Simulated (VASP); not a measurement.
# SiO2 (I4_122) in VASP: single point with r2SCAN

Aim: the single point of SiO2 with r2SCAN.

Everything below comes from runs of VASP 6.6.1. Logs are shortened: lines on timing, memory, paths and dates and some standing lists are left out, and cuts for length are marked.

## Step 1: The cell of the first run

The structure is tetragonal, space group I4_122 (No. 98). The conventional cell has a = 5.615 Å, b = 5.615 Å, c = 11.230 Å, α = 90.00°, β = 90.00°, γ = 90.00°. Si (site symmetry 2) has 4 O at 1.61 to 1.63 Å within 2.1 Å. Within 2.2 Å of O (site symmetry 2) lie 2 Si at 1.63 Å. O (site symmetry 2) has 2 Si at 1.61 Å within 2.1 Å.

## Step 2: Single point, r2SCAN

Contents of POSCAR:

```
SiO2
1.0
   -2.8074497641      2.8074497641      5.6150342579
    2.8074497641     -2.8074497641      5.6150342579
    2.8074497641      2.8074497641     -5.6150342579
Si O
4 8
Direct
    0.3750000000      0.9853087736      0.1103087736
    0.7353087736      0.1250000000      0.1103087736
    0.0146912264      0.6250000000      0.8896912264
    0.8750000000      0.2646912264      0.8896912264
    0.7173240345      0.2826759655      0.0000000000
    0.2826759655      0.7173240345      0.0000000000
    0.8657193505      0.3657193505      0.5000000000
    0.8842806495      0.8842806495      0.0000000000
    0.1157193505      0.1157193505      0.0000000000
    0.0326759655      0.5326759655      0.0653519311
    0.4673240345      0.9673240345      0.9346480689
    0.6342806495      0.1342806495      0.5000000000
```

Contents of INCAR.step1:

```
SYSTEM = SiO2
PREC = Accurate
ENCUT = 520
ISMEAR = 0
SIGMA = 0.02
LREAL = .False.
LASPH = .True.
NELM = 80
NBANDS = 44
GGA = PE
ALGO = Normal
EDIFF = 1E-4
LWAVE = .True.
LCHARG = .False.
```

Contents of INCAR.step2:

```
SYSTEM = SiO2
PREC = Accurate
ENCUT = 520
EDIFF = 1E-6
ISMEAR = 0
SIGMA = 0.02
LREAL = .False.
LASPH = .True.
NELM = 80
ALGO = Normal
ISIF = 2
LWAVE = .False.
LCHARG = .False.
METAGGA = R2SCAN
LMIXTAU = .True.
NBANDS = 44
ISTART = 1
```

Contents of KPOINTS:

```
regular mesh
0
Gamma
  6 6 6
  0 0 0
```

Potentials or basis: VASP PAW PBE potentials, release 64 (Si, O).

Launch:

```
cat potpaw_PBE.64/Si/POTCAR potpaw_PBE.64/O/POTCAR > POTCAR
cp INCAR.step1 INCAR
mpirun -np 1 vasp_std > vasp.out
cp INCAR.step2 INCAR
mpirun -np 1 vasp_std > vasp.out
```

OUTCAR:

```text
SYSTEM = SiO2
   PREC = Accurate
   ENCUT = 520
   EDIFF = 1E-6
   ISMEAR = 0
   LREAL = .False.
   LASPH = .True.
   NELM = 80
   ISIF = 2
   METAGGA = R2SCAN
   ISTART = 1

 ion  position               nearest neighbor table
   1  0.375  0.985  0.110-   9 1.61  12 1.61   6 1.63  11 1.63   2 2.94   3 2.94
   2  0.735  0.125  0.110-   7 1.61   8 1.61  11 1.63   5 1.63   1 2.94   4 2.94
   3  0.015  0.625  0.890-   7 1.61   8 1.61   6 1.63  10 1.63   1 2.94   4 2.94
   4  0.875  0.265  0.890-   9 1.61  12 1.61  10 1.63   5 1.63   2 2.94   3 2.94
   5  0.717  0.283  0.000-   2 1.63   4 1.63
   6  0.283  0.717  0.000-   1 1.63   3 1.63
   7  0.866  0.366  0.500-   2 1.61   3 1.61
   8  0.884  0.884  0.000-   2 1.61   3 1.61
   9  0.116  0.116  0.000-   1 1.61   4 1.61
  10  0.033  0.533  0.065-   4 1.63   3 1.63
  11  0.467  0.967  0.935-   2 1.63   1 1.63
  12  0.634  0.134  0.500-   1 1.61   4 1.61

  LATTYP: Found a body centered tetragonal cell.
 ALAT       =     5.6148995282
 C/A-ratio  =     2.0000479901

  Lattice vectors:

 A1 = (  -2.8074497641,   2.8074497641,   5.6150342579)
 A2 = (   2.8074497641,  -2.8074497641,   5.6150342579)
 A3 = (   2.8074497641,   2.8074497641,  -5.6150342579)

Analysis of symmetry for initial positions (statically):
=====================================================================
 Subroutine PRICEL returns:
 Original cell was already a primitive cell.

 Routine SETGRP: Setting up the symmetry group for a
 body centered tetragonal supercell.

 Subroutine GETGRP returns: Found  8 space group operations
 (whereof  4 operations were pure point group operations)
 out of a pool of 16 trial point group operations.

The static configuration has the point symmetry D_2 .
 The point group associated with its full space group is D_4 .

Analysis of symmetry for dynamics (positions and initial velocities):
=====================================================================
 Subroutine PRICEL returns:
 Original cell was already a primitive cell.

 Routine SETGRP: Setting up the symmetry group for a
 body centered tetragonal supercell.

 Subroutine GETGRP returns: Found  8 space group operations
 (whereof  4 operations were pure point group operations)
 out of a pool of 16 trial point group operations.

The dynamic configuration has the point symmetry D_2 .
[... 129 lines left out ...]
   TEBEG  =    0.0;   TEEND  =   0.0 temperature during run
   PSTRESS=    0.0 pullay stress
   NELECT =      64.0000    total number of electrons
   NUPDOWN=      -1.0000    fix difference up-down
   EMIN   =  10.00;   EMAX   =-10.00  energy-range for DOS
   EFERMI =   0.00;   METHOD = LEGACY
   ISMEAR =     0;   SIGMA  =   0.02  broadening in eV -4-tet -1-fermi 0-gaus
   EFERMI_NEDOS =   21; number of points for ismear=-14 and -15
   IALGO  =     38    algorithm
   IMIX   =      4    mixing-type and parameters
     AMIX     =   0.40;   BMIX     =  1.00
     AMIX_MAG =   1.60;   BMIX_MAG =  1.00
  volume/ion in A,a.u.               =      14.75        99.55
  Fermi-wavevector in a.u.,A,eV,Ry     =   1.166244  2.203881 18.505620  1.360125
  Thomas-Fermi vector in A             =   2.302759
   LORBIT       =      0    0 simple, 1 ext, 2 COOP (PROOUT), +10 PAW based schemes
   METAGGA = R2SCAN    functional components
   LHFCALC =     F    Hartree Fock is set to
   AEXX    =    0.0000 exact exchange contribution
   IVDW    =     0    specifies the selected vdW correction
   LEPSILON=     F    determine dielectric tensor
   LRPA    =     F    only Hartree local field effects (RPA)
 non-spin polarized calculation
 Gauss-broadening in eV      SIGMA  =   0.02
  energy-cutoff  :      520.00
  volume of cell :      177.03
 maximum number of plane-waves:      4796
 NGX is ok and might be reduce to    54

 number of electron      63.9999995 magnetization

 Free energy of the ion-electron system (eV)
  ---------------------------------------------------
  ext. energy  EPLUGINS =         0.00000000
  ---------------------------------------------------
  free energy    TOTEN  =      -117.32734874 eV

  energy without entropy =     -117.32734874  energy(sigma->0) =     -117.32734874

 E-fermi :   0.0465     XC(G=0):  -8.6492

 val. band max:       -0.1308007765   @ k =   0.0000   0.0000   0.0000
 cond. band min:       5.4509136551   @ k =   0.0000   0.0000   0.0000
 fundamental gap:      5.5817144316
 Fermi energy:         0.0465389690

 k-point     1 :       0.0000    0.0000    0.0000
  band No.  band energies     occupation
      1     -20.9553      2.00000
      2     -19.6066      2.00000
      3     -19.3910      2.00000
      4     -19.3910      2.00000
      5     -19.1218      2.00000
      6     -18.9898      2.00000
[... 1117 lines left out ...]
     43      11.2572      0.00000
     44      12.5073      0.00000

 [... further k-points ...]

------------------------ aborting loop because EDIFF is reached ----------------------------------------

  FORCE on cell =-STRESS in cart. coord.  units (eV):
  Direction    XX          YY          ZZ          XY          YZ          ZX
  --------------------------------------------------------------------------------------
  -------------------------------------------------------------------------------------
  Total        0.1037896      0.1037896      0.4841679      0.0000000      0.0000000      0.0000000
  in kB        0.9393515      0.9393515      4.3819779      0.0000000      0.0000000      0.0000000
  external PRESSURE =       2.0868937 kB  Pullay stress =       0.0000000 kB

 VOLUME and BASIS-vectors are now :
 -----------------------------------------------------------------------------
  energy-cutoff  :      520.00
  volume of cell :      177.03
      direct lattice vectors                 reciprocal lattice vectors
    -2.807449764  2.807449764  5.615034258     0.000000000  0.178097577  0.089046652
     2.807449764 -2.807449764  5.615034258     0.178097577  0.000000000  0.089046652
     2.807449764  2.807449764 -5.615034258     0.178097577  0.178097577  0.000000000

 POSITION                                       TOTAL-FORCE (eV/Angst)
 -----------------------------------------------------------------------------------
      2.02310     -1.40372      7.01879        -0.005622      0.000000     -0.000000
     -1.40372      2.02310      4.21128        -0.000000     -0.005622     -0.000000
      4.21117      0.78435     -1.40376        -0.000000      0.005622      0.000000
      0.78435      4.21117      1.40376         0.005622      0.000000      0.000000
     -1.22025      1.22025      5.61503         0.009324     -0.009324     -0.000000
      1.22025     -1.22025      5.61503        -0.009324      0.009324     -0.000000
     -0.00000      2.80745      4.10705        -0.000000      0.000000     -0.002060
      0.00000      0.00000      9.93053        -0.000000      0.000000      0.002060
      0.00000      0.00000      1.29954        -0.000000      0.000000     -0.002060
      1.58720     -1.22025      2.80752         0.009324      0.009324      0.000000
      4.02770      1.22025      2.80752        -0.009324     -0.009324     -0.000000
      0.00000      2.80745      1.50798        -0.000000      0.000000      0.002060
 -----------------------------------------------------------------------------------
    total drift:                                0.000006     -0.000006      0.000000

  FREE ENERGIE OF THE ION-ELECTRON SYSTEM (eV)
  ---------------------------------------------------
  free  energy   TOTEN  =      -117.3273487350 eV

  energy  without entropy=     -117.3273487350  energy(sigma->0) =     -117.32734874
```

OUTCAR.step1:

```text
SYSTEM = SiO2
   PREC = Accurate
   ENCUT = 520
   ISMEAR = 0
   LREAL = .False.
   LASPH = .True.
   NELM = 80
[... 1391 lines left out ...]
      1.58720     -1.22025      2.80752         0.307101      0.307101     -0.000000
      4.02770      1.22025      2.80752        -0.307101     -0.307101      0.000000
      0.00000      2.80745      1.50798        -0.000000      0.000000      0.011756
 -----------------------------------------------------------------------------------
    total drift:                                0.000000     -0.000000      0.000000

  FREE ENERGIE OF THE ION-ELECTRON SYSTEM (eV)
  ---------------------------------------------------
  free  energy   TOTEN  =       -93.1162304300 eV

  energy  without entropy=      -93.1162304300  energy(sigma->0) =      -93.11623043
```

Run time: 19 min. Hardware: 1 thread of Intel Xeon Platinum 8488C (Sapphire Rapids), shared host; peak memory 0.49 GiB.

Results:

```
Free energy            : -117.3273 eV
Pressure               : 0.2 GPa
Largest force          : 0.013 eV/Å
Band gap on the k mesh : 5.58 eV
```

Forces in eV/Å, atoms in the order of the input:
```
Si  -0.006  0.000  0.000
Si   0.000 -0.006  0.000
Si   0.000  0.006  0.000
Si   0.006  0.000  0.000
O    0.009 -0.009  0.000
O   -0.009  0.009  0.000
O    0.000  0.000 -0.002
O    0.000  0.000  0.002
O    0.000  0.000 -0.002
O    0.009  0.009  0.000
O   -0.009 -0.009  0.000
O    0.000  0.000  0.002
```

Stress tensor (GPa, compression positive):
```
0.09 0.00 0.00
0.00 0.09 0.00
0.00 0.00 0.44
```

Caveat: the PAW data sets were made with another functional, which shifts forces and pressure a little. A k mesh can miss the band edges.
